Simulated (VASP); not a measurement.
A run of VASP 6.6.1 is set up as follows.

File INCAR:

```
ALGO = Fast ; EDIFF = 1E-7
ENCUT = 520 ; GGA = PS
ISIF = 2 ; ISMEAR = 0
LASPH = True ; LCHARG = True
LELF = True ; LREAL = False
LVHAR = True ; LWAVE = False
NBANDS = 18 ; NELM = 80
PREC = Accurate ; SIGMA = 0.15
```

KPOINTS

```
k-points
0
Gamma
  24 24 12
```

The input POSCAR:

```
Ta
1.0
    2.8669354486      0.0000000000      0.0000000000
   -1.4334677243      2.4828389295      0.0000000000
    0.0000000000      0.0000000000      5.3587142040
Ta
2
Direct
    0.6666666667      0.3333333333      0.7500000000
    0.3333333333      0.6666666667      0.2500000000
```

Potentials or basis: VASP PAW PBE potentials, release 64 (Ta_pv).

Launch:

```console
$ cat potpaw_PBE.64/Ta_pv/POTCAR > POTCAR
$ mpirun -np 1 vasp_std > vasp.out
```

Predict the pressure.

-8.4 GPa.

Estimate the band gap on the k mesh.

zero (bands 11 and 12 overlap by 2.33 eV).

Stress tensor (GPa, compression positive):
```
 -5.35   0.00   0.00
  0.00  -5.35   0.00
  0.00   0.00 -14.37
```

Caveat: the cell differs from its parent crystal (strain +0.0525 x Voigt [0, 0, 1, 0, 0, 0]); the stress differs along the axes, from -14 to -5 GPa; the PAW data sets were made with another functional, which shifts forces and pressure a little; spin-orbit coupling is left out, which moves the levels of the heavy elements.

Run time: a run of the PBEsol single point behind this (2 atoms in its input) took 4 min of wall time on one MPI rank of Intel Xeon Platinum 8488C (Sapphire Rapids). The host was shared, so the time is rough.
